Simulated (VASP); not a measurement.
Set up this calculation in VASP 6.6.1, as the native input.

```yaml
Task: single point
Functional: PBEsol
Potentials_or_basis: VASP PAW PBE potentials, release 64 (O, H, N)
Cutoff: 520 eV
k_mesh: 1 × 1 × 1
Occupations: fermi-dirac, width 0.02 eV
Spin: no spin polarisation
Dipole_correction: no
Further_INCAR_settings: ALGO = Normal; EDIFF = 1e-06; NBANDS = 56
```

The structure of H19NO8 lies in POSCAR:

```
H19NO8
1.0
    7.1315270000      0.0000000000      0.0000000000
    0.0000000000      7.1315270000      0.0000000000
    0.0000000000      0.0000000000      7.1315270000
O H N
8 19 1
Direct
    0.6118605454      0.0854795894      0.1144074754
    0.2942427337      0.6571383660      0.5062450160
   -0.1409796247      0.1756285856      0.4288282159
    1.0801753958      0.4377323398      0.2955187578
    0.3278260042      0.0314799341      0.3837467067
    0.4488940447      0.3189919915      0.6487530651
    0.2528210298      0.1910530522      0.9489832963
    0.7546209949      1.0070914686      0.8067556920
    0.6568859657      0.2109085474      0.1546232665
    0.6759281708      0.0547849009     -0.0150879328
    0.3343323246      0.7686432373      0.4353064919
    0.2204436722      0.5669332809      0.4245374097
   -0.2234584543      0.0917755763      0.3578195806
   -0.1851917549      0.1742544058      0.5597819373
    0.9979068999      0.3487471898      0.3612269855
    1.1481972935      0.3691916191      0.2002937099
    0.1996066200      0.0721724814      0.3494763464
    0.4020036663      0.0486151143      0.2710219004
    0.4225742958      0.4417567233      0.6055645586
    0.3960021465      0.2320260444      0.5479892315
    0.3172111667      0.2659458486      0.8394134945
    0.3663731484      0.1755023854      1.0248716719
    0.6697163174      0.9375271243      0.7167469183
    0.8845090259      0.9279919995      0.8225166924
    0.1489021916      0.9094966618      0.9104501743
    0.0493723154      0.7163122288      0.8567169415
    0.1508653056      0.8283920120      0.6839348712
    0.0698728337      0.8452888140      0.8053534678
```

The input as run:

INCAR

```
ALGO = Normal ; EDIFF = 1E-6
ENCUT = 520 ; GGA = PS
GGA_COMPAT = F ; ISIF = 2
ISMEAR = -1 ; LASPH = T
LCHARG = T ; LELF = T
LREAL = F ; LVHAR = T
LWAVE = F ; NBANDS = 56
NELM = 120 ; PREC = Accurate
SIGMA = 0.02
```

KPOINTS

```
k-points
0
Gamma
  1 1 1
```

Potentials or basis: VASP PAW PBE potentials, release 64 (O, H, N).

Run with:

```sh
$ cat potpaw_PBE.64/O/POTCAR potpaw_PBE.64/H/POTCAR potpaw_PBE.64/N/POTCAR > POTCAR
$ mpirun -np 1 vasp_gam > vasp.out
```

Results of the run:

```json
{
  "Pressure": "-0.5 GPa",
  "Largest force": "2.704 eV/Å"
}
```

Caveat: the k points lie up to 0.88 Å⁻¹ apart, too coarse for converged energies, forces and pressures; the atoms stand as in a frame of molecular dynamics; the PAW data sets were made with another functional, which shifts forces and pressure a little.

Wall time 54 s on 1 thread of Intel Xeon 8481C, on a shared host, peak memory 0.38 GiB.
